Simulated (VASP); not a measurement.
Input of a VASP 6.6.1 run:

The input INCAR:

```
SYSTEM = BiS
PREC = Accurate
ENCUT = 600
EDIFF = 1E-8
ISMEAR = -1
SIGMA = 0.05
LREAL = .False.
LASPH = .True.
NELM = 60
ALGO = Normal
ISIF = 3
LWAVE = .False.
LCHARG = .True.
GGA = CA
IBRION = 6
NFREE = 2
POTIM = 0.015
NSW = 1
```

Contents of KPOINTS:

```
regular mesh
0
Gamma
  5 5 5
  0 0 0
```

Contents of POSCAR:

```
BiS
1.0
    4.0029443400      0.0000000000      0.0000000000
    0.0000000000      4.0029443400      0.0000000000
    0.0000000000      0.0000000000      4.0029443400
Bi S
1 1
Direct
    0.5000000000      0.5000000000      0.5000000000
    0.0000000000      0.0000000000      0.0000000000
```

Potentials or basis: VASP PAW LDA potentials, release 64 (Bi_d, S).

Launch:

```sh
$ cat potpaw_LDA.64/Bi_d/POTCAR potpaw_LDA.64/S/POTCAR > POTCAR
$ mpirun -np 1 vasp_std > vasp.out
```

Q: Predict the elastic constants C11, C12, C44.

A: 14, -5, -32 GPa.

Q: Estimate the Voigt bulk modulus.

A: 1 GPa.

Q: Estimate the highest phonon frequency at Γ, LO-TO splitting left out.

A: 0 cm⁻¹.

Q: What does it give for the most unstable mode?

A: 148i cm⁻¹.

Elastic tensor in Voigt notation (GPa, in the Cartesian axes of the cell as first typed):
```
 14  -5  -5   0   0   0
 -5  14  -5   0   0   0
 -5  -5  14   0   0   0
  0   0   0 -32   0   0
  0   0   0   0 -32   0
  0   0   0   0   0 -32
```

Pressure term: the cell is under a tension of 13.7 GPa (a pressure of −13.7 GPa), the mean of the first three numbers on OUTCAR's first "in kB" line. By the convention of its IBRION = 6 tables, VASP leaves the pressure out of the nine constants of the upper-left block (C11, C12, …, C33). The slopes of stress against strain, which give the moduli and decide stability, include it. So 13.7 GPa was taken from those nine, and the others, such as C44, are unchanged. That makes C11 14 GPa in place of 28, and the Voigt bulk modulus 1 GPa in place of 15.

Caveat: the cell is under stress, which shifts elastic constants; some modes are imaginary; the elastic tensor has a negative eigenvalue, so either the cell is unstable as it stands or the mesh is too thin.

Run time: the LDA elastic-constant run behind this (2 atoms in its input) took 4.3 min on one MPI rank of Intel Xeon 8259CL. The host was shared with other jobs, which can slow a run.
